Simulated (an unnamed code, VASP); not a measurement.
## Two plane-wave programs on SnGe2

```xyz
3
Lattice="0.0000 3.3863 3.3863 3.3863 0.0000 3.3863 3.3863 3.3863 0.0000" Properties=species:S:1:pos:R:3 pbc="T T T"
Sn    0.0000    0.0000    0.0000
Ge    1.6931    1.6931    1.6931
Ge    5.0794    5.0794    5.0794
```

Change from the starting cell: species swapped into the PrH2 type (Fm-3m, No. 225).

Alike in both runs: functional PBE; k mesh 5 × 5 × 5; occupations gaussian, width 0.2 eV; no spin polarisation.

The unnamed code relaxed the structure, and its values are those at the end. VASP's run is a single point on that final structure, the one shown.

|  | VASP | unnamed code |
| --- | --- | --- |
| version | VASP 6.6.1 | unnamed code |
| potentials or method | VASP PAW PBE potentials, release 64 (Sn_d, Ge_d) | scalar-relativistic, plane waves, PAW |
| plane-wave cutoff (eV) | 500 | 420 |
| valence electrons in the cell | 42 | 42 |

```tsv
	VASP	unnamed code	unnamed code less VASP
gap on the k mesh at the Fermi level (eV)	none	none	-
pressure (GPa)	0.6	0.6	-0.01
```

A gap of «none» marks a metal or a gap that the smearing closes. The functional is the same, so the differences come from potentials, cutoffs and numerics.

Run times:

|  | unnamed code | VASP |
| --- | --- | --- |
| wall time | 17 s | not given |
| run on | 1 thread | 1 core |
| processor | Intel Xeon at 2.5 GHz (Skylake/Cascade Lake) | Intel Xeon 8259CL |
| launch command | `dft run input.yaml --threads 1 --pin off --max-ram 2560MiB --backend cpu --events-out ev --progress --plain --runs-dir out` | `mpirun -np 1 vasp_std > vasp.out` |

Each time is that of a single run on a shared host, so it is rough. The unnamed code's time covers its whole relaxation, of 5 steps. The unnamed code was a development build.
